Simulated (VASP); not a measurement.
A run of VASP 6.6.1 is set up as follows.

The input INCAR:

```
SYSTEM = Pb
PREC = Accurate ; ENCUT = 500
EDIFF = 1E-6 ; ISMEAR = 0
SIGMA = 0.1 ; LREAL = .False.
LASPH = .True. ; NELM = 120
ALGO = Normal ; ISIF = 2
LWAVE = .False. ; LCHARG = .False.
GGA = PE ; NBANDS = 13
GGA_COMPAT = .False.
```

KPOINTS

```
Automatic mesh
0
Gamma
  6 6 6
  0 0 0
```

File POSCAR:

```
Pb
1.0
    0.0000000000      2.4749988096      2.4749988096
    2.4749988096      0.0000000000      2.4749988096
    2.4749988096      2.4749988096      0.0000000000
Pb
1
Direct
    0.0000000000      0.0000000000      0.0000000000
```

Potentials or basis: VASP PAW PBE potentials, release 64 (Pb_d).

Launch:

```sh
$ cat potpaw_PBE.64/Pb_d/POTCAR > POTCAR
$ mpirun -np 1 vasp_std > vasp.out
```

(1) Estimate the band gap on the k mesh.

(2) Predict the pressure.

Results:

(1) zero (bands 7 and 8 overlap by 8.96 eV).

(2) 3.2 GPa.

Caveat: the k points lie up to 0.37 Å⁻¹ apart, too coarse for converged energies and pressures of a metal; spin-orbit coupling is left out, which moves the levels of the heavy elements.

The PBE single point behind this took 6.7 s (wall time) on one MPI rank of Intel Xeon 8481C. The host was shared with other jobs, which can slow a run.
